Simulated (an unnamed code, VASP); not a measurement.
## One calculation of VN2, two programs

```xyz
6
Lattice="-2.0995 2.0995 2.4221 2.0995 -2.0995 2.4221 2.0995 2.0995 -2.4221" Properties=species:S:1:pos:R:3 pbc="T T T"
V     0.0000    0.0000    1.2111
V     0.0000    0.0000    3.6332
N     2.5764    0.4769    0.0000
N     1.6226    0.4769    2.4221
N    -0.4769    1.6226    2.4221
N     0.4769    1.6226    0.0000
```

Change from the starting cell: strain -0.025 along x and y, -0.025 along z, atoms carried along.

Alike in both runs: task single point; functional PBE; k mesh 16 × 16 × 16; occupations gaussian, width 0.15 eV; no spin polarisation.

|  | VASP | unnamed code |
| --- | --- | --- |
| version | VASP 6.6.1 | unnamed code |
| potentials or method | VASP PAW PBE potentials, release 64 (V_sv, N) | scalar-relativistic, plane waves, PAW |
| plane-wave cutoff (eV) | 520 | 420 |
| valence electrons in the cell | 46 | 46 |

The unnamed code gave:

| Item | Value |
| --- | --- |
| gap on the k mesh at the Fermi level (eV) | none |
| pressure (GPa) | 29.4 |
| traceless stress, the component that is largest in VASP (GPa) | -2.84 |
| rms of the force components (eV/Å) | 0.306 |

Q: What did VASP give for the same quantities?

A: gap on the k mesh at the Fermi level (eV): none; pressure (GPa): 30.4; traceless stress, the component that is largest in VASP (GPa): -2.98; rms of the force components (eV/Å): 0.328.

Atom by atom the forces differ by 0.021 eV/Å (rms over components). A gap of «none» marks a metal or a gap that the smearing closes. Both programs put the cell under a high pressure, so it lies far from rest at this level.

Time and hardware:

- unnamed code: 5 s of wall time on 2 threads of an Intel Xeon 6975P-C (Granite Rapids), started by `dft run input.yaml --threads 2 --pin off --max-ram 5120MiB --backend cpu --events-out ev --progress --plain --runs-dir out`.

Each run was timed once on a host shared with other jobs, which can slow it. A run may also have computed things that aren't shown. The unnamed code was a development build.
